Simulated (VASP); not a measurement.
# HC20 in VASP: a series of runs

HC20 is run at these levels: LDA; tasks: single point.

Everything below comes from runs of VASP 6.6.1. Logs are shortened: lines on timing, memory, paths and dates and some standing lists are left out, and cuts for length are marked.

## Step 1: The cell of the first run

The cell holds a slab with vacuum, 42 atoms: a = 7.202 Å, b = 8.468 Å, c = 22.792 Å, α = 90.00°, β = 90.00°, γ = 113.08°.

## Step 2: Single point, LDA

INCAR

```
SYSTEM = HC20
PREC = Accurate
ENCUT = 520
EDIFF = 1E-6
ISMEAR = 0
SIGMA = 0.05
LREAL = Auto
LASPH = .True.
NELM = 80
ALGO = Normal
ISIF = 2
LWAVE = .False.
LCHARG = .False.
LDIPOL = .True.
IDIPOL = 3
DIPOL = 0.5 0.5 0.290
NBANDS = 108
LUSENCCL = .False.
```

KPOINTS

```
Automatic mesh
0
Gamma
  4 4 1
  0 0 0
```

POSCAR

```
HC20
1.0
    7.2015518731      0.0000000000      0.0000000000
   -3.3194130427      7.7907812636      0.0000000000
    0.0000000000      0.0000000000     22.7916832250
C H
40 2
Direct
    0.2501129010      0.1667043003      0.1755026147
    0.2501129010      0.6667043003      0.1755026147
    0.7501129009      0.1667043003      0.1755026147
    0.7501129009      0.6667043003      0.1755026147
    0.2498870990      0.3332956997      0.1755026147
    0.2498870990      0.8332956997      0.1755026147
    0.7498870990      0.3332956997      0.1755026147
    0.7498870990      0.8332956997      0.1755026147
    0.2501129010      0.4167043003      0.2291325538
    0.2501129010      0.9167043003      0.2291325538
    0.7501129009      0.4167043003      0.2291325538
    0.7501129009      0.9167043003      0.2291325538
    0.2498870990      0.0832956997      0.2291325538
    0.2498870991      0.5832956997      0.2291325538
    0.7498870990      0.0832956997      0.2291325538
    0.7498870990      0.5832956997      0.2291325538
    0.2500458055      0.1676520614      0.2827258575
    0.2500458055      0.6676520614      0.2827258575
    0.7500458055      0.1676520614      0.2827258575
    0.7500458055      0.6676520614      0.2827258575
    0.2499541945      0.3323479386      0.2827258575
    0.2499541945      0.8323479386      0.2827258575
    0.7499541945      0.3323479386      0.2827258575
    0.7499541945      0.8323479386      0.2827258575
    0.2500622594      0.4183368654      0.3365410697
    0.2500622594      0.9183368654      0.3365410697
    0.7500622594      0.4183368654      0.3365410697
    0.7500622594      0.9183368654      0.3365410697
    0.2499377406      0.0816631346      0.3365410697
    0.2499377406      0.5816631346      0.3365410697
    0.7499377406      0.0816631346      0.3365410697
    0.7499377406      0.5816631346      0.3365410697
    0.2501903787      0.1771682769      0.3857408485
    0.2501903787      0.6771682769      0.3857408485
    0.7501903787      0.1771682769      0.3857408485
    0.7501903787      0.6771682769      0.3857408485
    0.2498096213      0.3228317231      0.3857408485
    0.2498096213      0.8228317231      0.3857408485
    0.7498096213      0.3228317231      0.3857408485
    0.7498096213      0.8228317231      0.3857408485
    0.9998096213      0.2785497518      0.4616457293
    0.9998096213      0.3671136943      0.4616457293
```

Potentials or basis: VASP PAW LDA potentials, release 64 (C, H).

Command:

```bash
cat potpaw_LDA.64/C/POTCAR potpaw_LDA.64/H/POTCAR > POTCAR
mpirun -np 1 vasp_std > vasp.out
```

OUTCAR:

```text
SYSTEM = HC20
   PREC = Accurate
   ENCUT = 520
   EDIFF = 1E-6
   ISMEAR = 0
   LREAL = Auto
   LASPH = .True.
   NELM = 80
   ISIF = 2

 ion  position               nearest neighbor table
   1  0.250  0.167  0.176-   5 1.41  13 1.41
   2  0.250  0.667  0.176-   6 1.41  14 1.41
   3  0.750  0.167  0.176-   7 1.41  15 1.41
   4  0.750  0.667  0.176-   8 1.41  16 1.41
   5  0.250  0.333  0.176-   1 1.41   9 1.41
   6  0.250  0.833  0.176-   2 1.41  10 1.41
   7  0.750  0.333  0.176-   3 1.41  11 1.41
   8  0.750  0.833  0.176-   4 1.41  12 1.41
   9  0.250  0.417  0.229-  14 1.41   5 1.41  21 1.41
  10  0.250  0.917  0.229-  13 1.41   6 1.41  22 1.41
  11  0.750  0.417  0.229-  16 1.41   7 1.41  23 1.41
  12  0.750  0.917  0.229-  15 1.41   8 1.41  24 1.41
  13  0.250  0.083  0.229-  10 1.41   1 1.41  17 1.41
  14  0.250  0.583  0.229-   9 1.41   2 1.41  18 1.41
[... 16 lines left out ...]
  31  0.750  0.082  0.337-  35 1.38  28 1.38  19 1.43
  32  0.750  0.582  0.337-  36 1.38  27 1.38  20 1.43
  33  0.250  0.177  0.386-  37 1.23  29 1.38
  34  0.250  0.677  0.386-  38 1.23  30 1.38
  35  0.750  0.177  0.386-  39 1.23  31 1.38
  36  0.750  0.677  0.386-  40 1.23  32 1.38
  37  0.250  0.323  0.386-  33 1.23  25 1.38
  38  0.250  0.823  0.386-  34 1.23  26 1.38
  39  0.750  0.323  0.386-  35 1.23  27 1.38
  40  0.750  0.823  0.386-  36 1.23  28 1.38
  41  1.000  0.279  0.462-  42 0.75
  42  1.000  0.367  0.462-  41 0.75

  LATTYP: Found a simple monoclinic cell.
 ALAT       =     7.2015518731
 B/A-ratio  =     3.1648294182
 C/A-ratio  =     1.1759212235
 COS(beta)  =    -0.3919737412

  Lattice vectors:

 A1 = (   7.2015518731,   0.0000000000,   0.0000000000)
 A2 = (   0.0000000000,   0.0000000000, -22.7916832250)
 A3 = (  -3.3194130427,   7.7907812636,   0.0000000000)

Analysis of symmetry for initial positions (statically):
=====================================================================
 Subroutine PRICEL returns:
 Original cell was already a primitive cell.

 Routine SETGRP: Setting up the symmetry group for a
 simple monoclinic supercell.

 Subroutine GETGRP returns: Found  1 space group operations
 (whereof  1 operations were pure point group operations)
 out of a pool of  4 trial point group operations.

The static configuration has the point symmetry C_1 .

Analysis of symmetry for dynamics (positions and initial velocities):
=====================================================================
 Subroutine PRICEL returns:
[... 187 lines left out ...]
   EMIN   =  10.00;   EMAX   =-10.00  energy-range for DOS
   EFERMI =   0.00;   METHOD = LEGACY
   ISMEAR =     0;   SIGMA  =   0.05  broadening in eV -4-tet -1-fermi 0-gaus
   EFERMI_NEDOS =   21; number of points for ismear=-14 and -15
   IALGO  =     38    algorithm
   IMIX   =      4    mixing-type and parameters
     AMIX     =   0.40;   BMIX     =  1.00
     AMIX_MAG =   1.60;   BMIX_MAG =  1.00
  volume/ion in A,a.u.               =      30.45       205.46
  Fermi-wavevector in a.u.,A,eV,Ry     =   0.822215  1.553761  9.198046  0.676037
  Thomas-Fermi vector in A             =   1.933511
   LORBIT       =      0    0 simple, 1 ext, 2 COOP (PROOUT), +10 PAW based schemes
   GGA     = CA    functional components
   LHFCALC =     F    Hartree Fock is set to
   AEXX    =    0.0000 exact exchange contribution
   IVDW    =     0    specifies the selected vdW correction
   LEPSILON=     F    determine dielectric tensor
   LRPA    =     F    only Hartree local field effects (RPA)
 non-spin polarized calculation
 Gauss-broadening in eV      SIGMA  =   0.05
  energy-cutoff  :      520.00
  volume of cell :     1278.74
 maximum number of plane-waves:     34461
 NGX is ok and might be reduce to    54

 dipolmoment           0.000000      0.000000      0.208784 electrons x Angstroem

 number of electron     162.0000011 magnetization

 dipolmoment           0.000000      0.000000     -0.297414 electrons x Angstroem

 Free energy of the ion-electron system (eV)
  ---------------------------------------------------
  ext. energy  EPLUGINS =         0.00000000
  ---------------------------------------------------
  free energy    TOTEN  =      -369.44338533 eV

  energy without entropy =     -369.42612455  energy(sigma->0) =     -369.43475494

 E-fermi :  -3.3457     XC(G=0):  -3.7878

 val. band max:       -3.3631000683   @ k =   0.0000   0.0000   0.0000
 cond. band min:      -3.3452917310   @ k =   0.5000   0.2500   0.0000
 fundamental gap:      0.0178083374
 Fermi energy:        -3.3457199515

 k-point     1 :       0.0000    0.0000    0.0000
  band No.  band energies     occupation
      1     -22.1096      2.00000
      2     -21.7806      2.00000
      3     -20.7190      2.00000
      4     -20.5721      2.00000
      5     -20.4448      2.00000
      6     -20.2938      2.00000
[... 949 lines left out ...]
     92      -0.4371      0.00000
     93      -0.4274      0.00000
 [bands above 93 left out]

------------------------ aborting loop because EDIFF is reached ----------------------------------------

 vacuum level on the upper side and lower side of the slab       (xc-potential included)        -0.568         0.366

  FORCE on cell =-STRESS in cart. coord.  units (eV):
  Direction    XX          YY          ZZ          XY          YZ          ZX
  --------------------------------------------------------------------------------------
  -------------------------------------------------------------------------------------
  Total       -0.0660997     -4.6702601     -8.0450242      1.3725500      0.4874714      0.7353459
  in kB       -0.0828184     -5.8515127    -10.0798584      1.7197102      0.6107679      0.9213375
  external PRESSURE =      -5.3380632 kB  Pullay stress =       0.0000000 kB

 VOLUME and BASIS-vectors are now :
 -----------------------------------------------------------------------------
  energy-cutoff  :      520.00
  volume of cell :     1278.74
      direct lattice vectors                 reciprocal lattice vectors
     7.201551873  0.000000000  0.000000000     0.138858960  0.059163545 -0.000000000
    -3.319413043  7.790781264  0.000000000     0.000000000  0.128356832  0.000000000
     0.000000000  0.000000000 22.791683225     0.000000000 -0.000000000  0.043875654

 POSITION                                       TOTAL-FORCE (eV/Angst)
 -----------------------------------------------------------------------------------
      1.24784      1.29876      4.00000        -2.656385      6.300416      1.107438
     -0.41187      5.19415      4.00000        -2.700738      6.290630      1.116569
      4.84862      1.29876      4.00000        -2.670546      6.290552      1.105447
      3.18891      5.19415      4.00000        -2.690280      6.290940      1.111700
      0.69323      2.59663      4.00000         2.652338     -6.307151      1.116653
     -0.96648      6.49202      4.00000         2.704955     -6.282198      1.106365
[... 34 lines left out ...]
      6.27556      2.17012     10.52168         0.413483     -0.254691      0.303787
      5.98158      2.86010     10.52168         0.026944      0.569120      0.334089
 -----------------------------------------------------------------------------------
    total drift:                                0.000014      0.000146     -0.043790

  FREE ENERGIE OF THE ION-ELECTRON SYSTEM (eV)
  ---------------------------------------------------
  free  energy   TOTEN  =      -369.4433853266 eV

  energy  without entropy=     -369.4261245537  energy(sigma->0) =     -369.43475494

 vacuum level on the upper side and lower side of the slab         2.286         3.241
```

Run time: 6.2 min. Hardware: 1 × NVIDIA H100 80GB with 1 thread of AMD EPYC 7R13 (Zen 3), shared host; peak memory 2.3 GiB.

Results:

- Free energy: -369.4434 eV
- Largest force: 6.936 eV/Å
- Band gap on the k mesh: 0.01 eV

Forces on the atoms (eV/Å):
```
C   -2.656  6.300  1.107
C   -2.701  6.291  1.117
C   -2.671  6.291  1.105
C   -2.690  6.291  1.112
C    2.652 -6.307  1.117
C    2.705 -6.282  1.106
C    2.670 -6.293  1.103
C    2.686 -6.293  1.115
C   -0.160  0.406 -1.189
C   -0.177  0.404 -1.192
C   -0.159  0.403 -1.178
C   -0.176  0.400 -1.199
C    0.157 -0.398 -1.189
C    0.174 -0.404 -1.190
C    0.174 -0.394 -1.184
C    0.171 -0.405 -1.194
C    0.005 -0.042  0.001
C   -0.003 -0.010  0.008
C    0.016  0.019 -0.016
C    0.003 -0.011  0.018
C   -0.006  0.007  0.013
C   -0.003  0.001  0.019
C    0.035  0.004 -0.021
C   -0.006  0.011  0.022
C   -0.044  0.042  0.053
C   -0.010  0.044  0.014
C    0.000 -0.016  0.051
C   -0.017 -0.002 -0.004
C    0.014  0.049 -0.015
C    0.024 -0.036  0.005
C   -0.006  0.012  0.049
C   -0.017 -0.022  0.004
C    0.082 -0.180  0.091
C    0.045 -0.094  0.089
C   -0.235 -0.238 -0.242
C    0.062 -0.122  0.055
C    0.083  0.035 -0.059
C   -0.059  0.081  0.037
C   -0.347  0.019 -0.237
C   -0.056  0.127  0.060
H    0.413 -0.255  0.304
H    0.027  0.569  0.334
```

Levels at points of the mesh, in eV from the valence-band top:
| k point | band 79 | band 80 | band 81 | band 82 | band 83 | band 84 |
| --- | --- | --- | --- | --- | --- | --- |
| (0.00, 0.00, 0.00) | -0.82 | -0.20 | -0.02 | 0.02 | 0.50 | 0.62 |
| (0.50, 0.00, 0.00) | -0.96 | -0.13 | -0.11 | 0.17 | 0.19 | 0.77 |
| (0.00, 0.50, 0.00) | -1.09 | -1.09 | -1.08 | 0.62 | 0.63 | 0.65 |
| (0.50, 0.50, 0.00) | -1.15 | -0.79 | -0.79 | 0.49 | 0.52 | 0.76 |

Caveat: the smearing spreads over this small gap.

## Step 3: Single point, LDA

INCAR

```
PREC = Accurate
ENCUT = 520
EDIFF = 1E-7
ISMEAR = 0
SIGMA = 0.05
LREAL = Auto
LASPH = T
NELM = 100
ALGO = Normal
ISIF = 2
LWAVE = F
LCHARG = F
LDIPOL = T
IDIPOL = 3
DIPOL = 0.5 0.5 0.288
NBANDS = 108
LUSENCCL = F
```

KPOINTS

```
Automatic mesh
0
Gamma
  4 4 1
```

POSCAR, as its differences from that of step 2:

```diff
@@ -48,3 +48,3 @@
     0.7498096213      0.8228317231      0.3857408485
-    0.9998096213      0.2785497518      0.4616457293
-    0.9998096213      0.3671136943      0.4616457293
+    0.9998096213      0.2685715476      0.4195251018
+    0.9998096213      0.3770918985      0.4195251018
```

Potentials or basis: VASP PAW LDA potentials, release 64 (C, H).

Command:

```bash
cat potpaw_LDA.64/C/POTCAR potpaw_LDA.64/H/POTCAR > POTCAR
mpirun -np 1 vasp_std > vasp.out
```

OUTCAR:

```text
PREC = Accurate
   ENCUT = 520
   EDIFF = 1E-7
   ISMEAR = 0
   LREAL = Auto
   LASPH = T
   NELM = 100
   ISIF = 2

 ion  position               nearest neighbor table
   1  0.250  0.167  0.176-   5 1.41  13 1.41
   2  0.250  0.667  0.176-   6 1.41  14 1.41
   3  0.750  0.167  0.176-   7 1.41  15 1.41
   4  0.750  0.667  0.176-   8 1.41  16 1.41
   5  0.250  0.333  0.176-   1 1.41   9 1.41
   6  0.250  0.833  0.176-   2 1.41  10 1.41
   7  0.750  0.333  0.176-   3 1.41  11 1.41
   8  0.750  0.833  0.176-   4 1.41  12 1.41
   9  0.250  0.417  0.229-  14 1.41   5 1.41  21 1.41
  10  0.250  0.917  0.229-  13 1.41   6 1.41  22 1.41
  11  0.750  0.417  0.229-  16 1.41   7 1.41  23 1.41
  12  0.750  0.917  0.229-  15 1.41   8 1.41  24 1.41
  13  0.250  0.083  0.229-  10 1.41   1 1.41  17 1.41
  14  0.250  0.583  0.229-   9 1.41   2 1.41  18 1.41
[... 16 lines left out ...]
  31  0.750  0.082  0.337-  35 1.38  28 1.38  19 1.43
  32  0.750  0.582  0.337-  36 1.38  27 1.38  20 1.43
  33  0.250  0.177  0.386-  37 1.23  29 1.38
  34  0.250  0.677  0.386-  38 1.23  30 1.38
  35  0.750  0.177  0.386-  39 1.23  31 1.38
[... 275 lines left out ...]
      3     -20.7623      2.00000
      4     -20.5806      2.00000
      5     -20.4430      2.00000
      6     -20.2899      2.00000
[... 949 lines left out ...]
     92      -0.4624      0.00000
     93      -0.4168      0.00000
 [bands above 93 left out]

------------------------ aborting loop because EDIFF is reached ----------------------------------------

 vacuum level on the upper side and lower side of the slab       (xc-potential included)        -0.542         0.409

  FORCE on cell =-STRESS in cart. coord.  units (eV):
  Direction    XX          YY          ZZ          XY          YZ          ZX
  --------------------------------------------------------------------------------------
  -------------------------------------------------------------------------------------
  Total        2.1726415     -4.1704446     -6.9374678      1.7805872      0.5594023      1.2191083
  in kB        2.7221695     -5.2252783     -8.6921669      2.2309526      0.7008924      1.5274583
  external PRESSURE =      -3.7317586 kB  Pullay stress =       0.0000000 kB

 VOLUME and BASIS-vectors are now :
 -----------------------------------------------------------------------------
  energy-cutoff  :      520.00
  volume of cell :     1278.74
      direct lattice vectors                 reciprocal lattice vectors
     7.201551873  0.000000000  0.000000000     0.138858960  0.059163545 -0.000000000
    -3.319413043  7.790781264  0.000000000     0.000000000  0.128356832  0.000000000
     0.000000000  0.000000000 22.791683225     0.000000000 -0.000000000  0.043875654

 POSITION                                       TOTAL-FORCE (eV/Angst)
 -----------------------------------------------------------------------------------
      1.24784      1.29876      4.00000        -2.639078      6.325170      1.110109
     -0.41187      5.19415      4.00000        -2.761161      6.282702      1.140182
      4.84862      1.29876      4.00000        -2.733856      6.324689      1.060441
      3.18891      5.19415      4.00000        -2.636899      6.318657      1.143117
      0.69323      2.59663      4.00000         2.596192     -6.316355      1.122736
     -0.96648      6.49202      4.00000         2.782338     -6.260792      1.117108
[... 34 lines left out ...]
      6.30868      2.09238      9.56168         0.432777      2.793073      0.517281
      5.94846      2.93784      9.56168         1.788943     -1.309621      0.758673
 -----------------------------------------------------------------------------------
    total drift:                                0.000271      0.000035     -0.043611

  FREE ENERGIE OF THE ION-ELECTRON SYSTEM (eV)
  ---------------------------------------------------
  free  energy   TOTEN  =      -368.1503881721 eV

  energy  without entropy=     -368.1399514692  energy(sigma->0) =     -368.14516982

 vacuum level on the upper side and lower side of the slab         2.312         3.285
```

OSZICAR:

```text
N       E                     dE             d eps       ncg     rms          rms(c)
DAV:   1     0.133775531070E+04    0.13378E+04   -0.65165E+04  2256   0.118E+03
DAV:   2    -0.158154818499E+03   -0.14959E+04   -0.14383E+04  3096   0.288E+02
DAV:   3    -0.390042658322E+03   -0.23189E+03   -0.22839E+03  2528   0.115E+02
[... 26 lines left out ...]
DAV:  30    -0.368150386809E+03   -0.21951E-05   -0.30885E-08  1536   0.353E-04    0.663E-05
DAV:  31    -0.368150387560E+03   -0.75172E-06   -0.12687E-08  1412   0.197E-04    0.426E-05
DAV:  32    -0.368150387877E+03   -0.31634E-06   -0.58342E-09  1304   0.122E-04    0.275E-05
DAV:  33    -0.368150388112E+03   -0.23520E-06   -0.51397E-09  1332   0.102E-04    0.170E-05
DAV:  34    -0.368150388172E+03   -0.60121E-07   -0.18113E-09  1332   0.640E-05
   1 F= -.36815039E+03 E0= -.36814517E+03  d E =-.104367E-01
```

It took 6.3 min on 1 × NVIDIA H100 80GB with 1 thread of AMD EPYC 7R13 (Zen 3), shared host; peak memory 2.3 GiB.

Results:

```
Free energy            : -368.1504 eV
Largest force          : 6.971 eV/Å
Band gap on the k mesh : 0.05 eV (least direct gap 0.08 eV)
```

Forces in eV/Å, atoms in the order of the input:
```
C   -2.639  6.325  1.110
C   -2.761  6.283  1.140
C   -2.734  6.325  1.060
C   -2.637  6.319  1.143
C    2.596 -6.316  1.123
C    2.782 -6.261  1.117
C    2.715 -6.329  1.048
C    2.648 -6.315  1.140
C   -0.121  0.377 -1.230
C   -0.173  0.361 -1.203
C   -0.140  0.363 -1.108
C   -0.190  0.368 -1.220
C    0.110 -0.346 -1.145
C    0.182 -0.384 -1.174
C    0.177 -0.344 -1.107
C    0.119 -0.403 -1.227
C   -0.008 -0.180 -0.144
C   -0.031 -0.028 -0.051
C    0.059  0.174 -0.207
C    0.021 -0.038  0.063
C    0.016  0.184  0.065
C   -0.022 -0.021 -0.003
C    0.179 -0.087 -0.189
C   -0.005  0.046  0.065
C    0.241  0.143 -0.526
C    0.042  0.022  0.026
C   -0.058 -0.044  0.122
C   -0.017 -0.115  0.019
C    0.106  0.400 -0.048
C    0.126 -0.162 -0.044
C   -0.107  0.034  0.115
C   -0.089  0.031  0.015
C    0.631 -1.603  0.307
C    0.033 -0.401  0.228
C   -0.442 -2.031 -0.452
C    0.106 -0.285  0.093
C   -0.971  0.809  0.162
C   -0.182  0.297  0.065
C   -1.679  1.057 -0.502
C   -0.105  0.290  0.077
H    0.433  2.793  0.517
H    1.789 -1.310  0.759
```

(Continued in part 2 of 2.)
